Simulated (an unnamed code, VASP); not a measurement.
## One calculation of LuAg3N2, two programs

File INCAR:

```
ALGO     = Normal         # electronic algorithm
EDIFF    = 1E-7           # SCF threshold, eV
ENCUT    = 520            # plane-wave cutoff, eV
GGA      = PE             # functional
ISIF     = 2              # what is computed and relaxed
ISMEAR   = 0              # smearing method
LASPH    = True           # aspherical terms in the spheres
LCHARG   = False          # write CHGCAR
LREAL    = False          # projectors in reciprocal space
LWAVE    = False          # write WAVECAR
NBANDS   = 43             # bands
NELM     = 80             # most SCF steps
PREC     = Accurate       # precision mode
SIGMA    = 0.1            # smearing width, eV
```

KPOINTS

```
k-points
0
Gamma
  6 6 4
```

POSCAR

```
LuAg3N2
1.0
    5.2097903700      0.0000000000      0.0000000000
   -2.6048951800      4.5118108100      0.0000000000
    0.0000000000      0.0000000000      4.1359358600
Lu Ag N
1 3 2
Direct
    0.0000000000      0.0000000000      0.0000000000
    0.5000000000      0.5000000000      0.5000000000
    0.0000000000      0.5000000000      0.5000000000
    0.5000000000      0.0000000000      0.5000000000
    0.3333333300      0.6666666700      0.0000000000
    0.6666666700      0.3333333300      0.0000000000
```

Input for the unnamed code:

```yaml
crystal:
  lattice:
    - [5.20979037, 0.0, 0.0]
    - [-2.60489518, 4.51181081, 0.0]
    - [0.0, 0.0, 4.13593586]
  atoms:
    - { symbol: Lu, position: [0.0, 0.0, 0.0] }
    - { symbol: Ag, position: [0.5, 0.5, 0.5] }
    - { symbol: Ag, position: [0.0, 0.5, 0.5] }
    - { symbol: Ag, position: [0.5, 0.0, 0.5] }
    - { symbol: "N", position: [0.33333333, 0.66666667, 0.0] }
    - { symbol: "N", position: [0.66666667, 0.33333333, 0.0] }
basis:
  ecutwfc: 420
kpoints:
  mp_grid: { grid: [6, 6, 4] }
hamiltonian:
  xc: pbe
scf:
  occupations: { method: gaussian, width: 0.1 }
  lower_state_search: "off"
output:
  forces: true
  stress: true
  eigenvalues: true
```

Change from the starting cell: species swapped into the CeGa3Pd2 type (P6/mmm, No. 191).

Alike in both runs: task single point; functional PBE; k mesh 6 × 6 × 4; occupations gaussian, width 0.1 eV; no spin polarisation.

|  | VASP | unnamed code |
| --- | --- | --- |
| version | VASP 6.6.1 | unnamed code |
| potentials or method | VASP PAW PBE potentials, release 64 (Lu, Ag, N) | scalar-relativistic, plane waves, PAW |
| plane-wave cutoff (eV) | 520 | 420 |
| valence electrons in the cell | 68 | 92 |

|  | VASP | unnamed code | unnamed code less VASP |
| --- | --- | --- | --- |
| gap on the k mesh at the Fermi level (eV) | none | none | - |
| pressure (GPa) | -3.4 | -3.2 | +0.14 |
| traceless stress, the component that is largest in VASP (GPa) | -7.67 | -7.76 | -0.089 |

A gap of «none» marks a metal or a gap that the smearing closes. The functional is the same, so the differences come from potentials, cutoffs and numerics. VASP's potentials hold 68 valence electrons a cell and the unnamed code's 92, so a difference there can come from the potentials and not from the codes.

The k mesh is coarse, so the values compare programs but aren't converged. Spin-orbit coupling is off throughout.

Run times:

- unnamed code: 9 s of wall time on 1 thread of an AMD EPYC 7R43 (Zen 3), started by `dft run input.yaml --threads 1 --pin off --max-ram 2048MiB --backend cpu --events-out ev --progress --plain --runs-dir out`.

Each run was timed once on a shared host, so it is rough. A run may also have computed things that aren't shown. The unnamed code was a development build. These times show the scale of the cost.
